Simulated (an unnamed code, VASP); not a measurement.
## SnO2: VASP beside the unnamed code

The input INCAR:

```
  PREC = Accurate
  ENCUT = 520
  EDIFF = 1E-6
  ISMEAR = 0
  SIGMA = 0.05
  LREAL = F
  LASPH = T
  NELM = 120
  ALGO = Normal
  ISIF = 2
  LWAVE = F
  LCHARG = T
  LDIPOL = T
  IDIPOL = 3
  DIPOL = 0.5 0.5 0.366
  GGA = PE
  IVDW = 12
  LELF = T
  LVHAR = T
  LVACPOTAV = T
  NBANDS = 35
  GGA_COMPAT = F
  NELMDL = -8
```

File KPOINTS:

```
regular mesh
0
Gamma
  9 9 1
```

POSCAR

```
SnO2
1.0
    3.0899080358      0.0000000000      0.0000000000
   -1.5449540179      2.6759388543      0.0000000000
    0.0000000000      0.0000000000     22.4214626176
Sn O
2 4
Direct
    0.0000000000      0.0000000000      0.2555750154
    0.8333333333      2.0000000000      0.4768242441
    0.3333333333      0.6666666667      0.3104494755
    0.3333333333      0.6666666667      0.2007005554
    0.5000000000      1.3333333333      0.5316987041
    0.5000000000      1.3333333333      0.4219497840
```

Input for the unnamed code:

```yaml
crystal:
  lattice:
    - [3.0899080358, 0.0, 0.0]
    - [-1.5449540179, 2.6759388543, 0.0]
    - [0.0, 0.0, 22.4214626176]
  atoms:
    - { symbol: Sn, position: [0.0, 0.0, 0.2555750154] }
    - { symbol: O, position: [0.3333333333, 0.6666666667, 0.3104494755] }
    - { symbol: O, position: [0.3333333333, 0.6666666667, 0.2007005554] }
    - { symbol: Sn, position: [0.8333333333, 2.0, 0.4768242441] }
    - { symbol: O, position: [0.5, 1.3333333333, 0.5316987041] }
    - { symbol: O, position: [0.5, 1.3333333333, 0.421949784] }
basis:
  ecutwfc: 420
kpoints:
  mp_grid: { grid: [9, 9, 1] }
hamiltonian:
  xc: pbe
  pseudopotentials: { kind: paw, paw: { folder: soft_1 } }
  dispersion: d3bj
scf:
  occupations: { method: gaussian, width: 0.05 }
output:
  forces: true
  eigenvalues: true
efield:
  axis: 3
  dipole_correction: true
  ramp_width: 0.04
```

Alike in both runs: task single point; functional PBE; dispersion D3(BJ); k mesh 9 × 9 × 1; occupations gaussian, width 0.05 eV; no spin polarisation.

```csv
,VASP,unnamed code
version,VASP 6.6.1,unnamed code
potentials or method,"VASP PAW PBE potentials, release 64 (Sn_d, O), cutoff 520 eV","scalar-relativistic, plane waves, PAW"
valence electrons in the cell,52,52
```

VASP gave:

```
gap on the k mesh at the Fermi level (eV) : 0.33
least direct gap on the mesh (eV)         : 0.87
rms of the force components (eV/Å)        : 0.030
```

Q: What did the unnamed code give for the same quantities?

A: gap on the k mesh at the Fermi level (eV): 0.36; least direct gap on the mesh (eV): 0.90; rms of the force components (eV/Å): 0.040.

Time and hardware:

|  | VASP | unnamed code |
| --- | --- | --- |
| wall time | not given | 52 s |
| run on | 1 core | 1 thread |
| processor | virtual AMD Turin | Arm Neoverse N1 |
| launch command | `mpirun -np 1 vasp_std > vasp.out` | `dft run input.yaml --threads 1 --pin off --max-ram 3072MiB --backend cpu --events-out ev --progress --plain --runs-dir out` |

Each run was timed once on a host shared with other jobs, which can slow it. A run may also have computed things that aren't shown. The unnamed code was a development build.
